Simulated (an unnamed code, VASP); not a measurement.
**Al2BAs3 in VASP and in the unnamed code**

```
CELL_PARAMETERS angstrom
-1.86772 1.86772 7.92405
1.86772 -1.86772 7.92405
1.86772 1.86772 -7.92405
ATOMIC_POSITIONS crystal
Al 0.66667 0.66667 0.00000
Al 0.33333 0.33333 0.00000
B 0.00000 0.00000 0.00000
As 0.58333 0.08333 0.50000
As 0.25000 0.75000 0.50000
As 0.91667 0.41667 0.50000
```

Alike in both runs: task single point; functional PBE; k mesh 6 × 6 × 6; occupations gaussian, width 0.1 eV; no spin polarisation.

```csv
,VASP,unnamed code
version,VASP 6.6.1,unnamed code
potentials or method,"VASP PAW PBE potentials, release 64 (Al, B, As)","scalar-relativistic, plane waves, PAW"
plane-wave cutoff (eV),520,420
valence electrons in the cell,24,54
```

|  | VASP | unnamed code | unnamed code less VASP |
| --- | --- | --- | --- |
| gap on the k mesh at the Fermi level (eV) | 1.04 | 1.05 | +0.012 |
| least direct gap on the mesh (eV) | 1.07 | 1.08 | +0.008 |
| pressure (GPa) | 12.3 | 11.9 | -0.35 |
| traceless stress, the component that is largest in VASP (GPa) | -0.77 | -0.76 | +0.011 |
| rms of the force components (eV/Å) | 1.192 | 1.186 | -0.0062 |

Atom by atom the forces differ by 0.007 eV/Å (rms over components). The functional is the same, so the differences come from potentials, cutoffs and numerics. VASP's potentials hold 24 valence electrons a cell and the unnamed code's 54, so a difference there can come from the potentials and not from the codes.

Cost of the runs:

|  | VASP | unnamed code |
| --- | --- | --- |
| wall time | not given | 8.5 s |
| run on | 1 core | 1 thread |
| processor | Intel Xeon 6975P-C (Granite Rapids) | Intel Xeon Platinum 8259CL (Skylake/Cascade Lake) |
| launch command | `mpirun -np 1 vasp_std > vasp.out` | `dft run input.yaml --threads 1 --pin off --max-ram 2560MiB --backend cpu --events-out ev --progress --plain --runs-dir out` |

Each time is that of a single run on a host shared with other jobs, which can slow it. A run may also have computed things that aren't shown. The unnamed code was a development build. These times show the scale of the cost.
